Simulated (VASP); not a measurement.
Write the native input for VASP 6.6.1 that does the following.

- Task: single point
- Functional: PBE
- Potentials or basis: VASP PAW PBE potentials, release 64 (Si, Ru_pv, Ir)
- Cutoff: 500 eV
- k mesh: 4 × 4 × 4
- Occupations: gaussian, width 0.2 eV
- Spin: no spin polarisation
- Dipole correction: no
- Further INCAR settings: ALGO = Normal; EDIFF = 1e-06; NBANDS = 46

The structure of Si3IrRu lies in POSCAR:

```
Si3IrRu
1.0
    0.0000000000      4.5229796217      4.5229796217
    4.5229796217      0.0000000000      4.5229796217
    4.5229796217      4.5229796217      0.0000000000
Si Ru Ir
6 2 2
Direct
    0.2485807487      0.7514192513      0.7514192513
    0.7514192513      0.2485807487      0.2485807487
    0.7514192513      0.2485807487      0.7514192513
    0.2485807487      0.7514192513      0.2485807487
    0.7514192513      0.7514192513      0.2485807487
    0.2485807487      0.2485807487      0.7514192513
    0.7500000000      0.7500000000      0.7500000000
    0.0000000000      0.0000000000      0.0000000000
    0.5000000000      0.5000000000      0.5000000000
    0.2500000000      0.2500000000      0.2500000000
```

The cell was generated, and may not be a known phase.

One way to write it, as run:

INCAR

```
  PREC = Accurate
  ENCUT = 500
  EDIFF = 1E-6
  ISMEAR = 0
  SIGMA = 0.2
  LREAL = F
  LASPH = T
  NELM = 120
  ALGO = Normal
  ISIF = 2
  LWAVE = F
  LCHARG = F
  GGA = PE
  NBANDS = 46
  GGA_COMPAT = F
```

KPOINTS

```
regular mesh
0
Gamma
  4 4 4
```

Potentials or basis: VASP PAW PBE potentials, release 64 (Si, Ru_pv, Ir).

Command:

```bash
$ cat potpaw_PBE.64/Si/POTCAR potpaw_PBE.64/Ru_pv/POTCAR potpaw_PBE.64/Ir/POTCAR > POTCAR
$ mpirun -np 1 vasp_std > vasp.out
```

It gave:

```yaml
Pressure: 0.5 GPa
Largest_force: 0.063 eV/Å
Band_gap_on_the_k_mesh: zero (bands 35 and 36 overlap by 0.14 eV)
```

Caveat: spin-orbit coupling is left out, which moves the levels of the heavy elements.

It took 3.8 min on 1 thread of Intel Xeon 8481C, on a shared host, peak memory 0.35 GiB.
